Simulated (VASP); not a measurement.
Set up this calculation in VASP 6.6.1, as the native input.

| Property | Result |
| --- | --- |
| Task | single point |
| Functional | PBE |
| Potentials or basis | VASP PAW PBE potentials, release 64 (Pr_3, Sc_sv, O), 4f in core |
| Cutoff | 600 eV |
| k mesh | 10 × 10 × 8 |
| Occupations | gaussian, width 0.1 eV |
| Spin | no spin polarisation |
| Dipole correction | no |
| Further INCAR settings | ALGO = Normal; EDIFF = 1e-06; NBANDS = 21 |

The structure of PrScO lies in POSCAR:

```
PrScO
1.0
    3.8793784292      0.0000000000      0.0000000000
    0.0000000000      3.8793784292      0.0000000000
    0.0000000000      0.0000000000      4.2675798487
Pr Sc O
1 1 1
Direct
    0.0000000000      0.0000000000      0.5000000000
    0.5000000000      0.5000000000      0.0000000000
    0.5000000000      0.5000000000      0.5000000000
```

These files were run (other wordings do the same):

INCAR

```
PREC = Accurate
ENCUT = 600
EDIFF = 1E-6
ISMEAR = 0
SIGMA = 0.1
LREAL = False
LASPH = True
NELM = 200
ALGO = Normal
ISIF = 2
LWAVE = False
LCHARG = False
GGA = PE
NBANDS = 21
GGA_COMPAT = False
LMAXMIX = 6
```

KPOINTS

```
regular mesh
0
Gamma
  10 10 8
```

Potentials or basis: VASP PAW PBE potentials, release 64 (Pr_3, Sc_sv, O), 4f in core.

The run is started by

```console
$ cat potpaw_PBE.64/Pr_3/POTCAR potpaw_PBE.64/Sc_sv/POTCAR potpaw_PBE.64/O/POTCAR > POTCAR
$ mpirun -np 1 vasp_std > vasp.out
```

Results of the run:

```
Pressure               : -6.3 GPa
Band gap on the k mesh : zero (bands 14 and 15 overlap by 1.05 eV)
```

Caveat: the cell stands under tension; spin-orbit coupling is left out, which moves the levels of the heavy elements; the 4f electrons are frozen in the core, so they carry no moment and show no levels; the run has no spin polarisation.

It took 57 s on 1 thread of Intel(R) Xeon(R) 6975P-C (Granite Rapids), with other jobs on the host, peak memory 0.33 GiB.
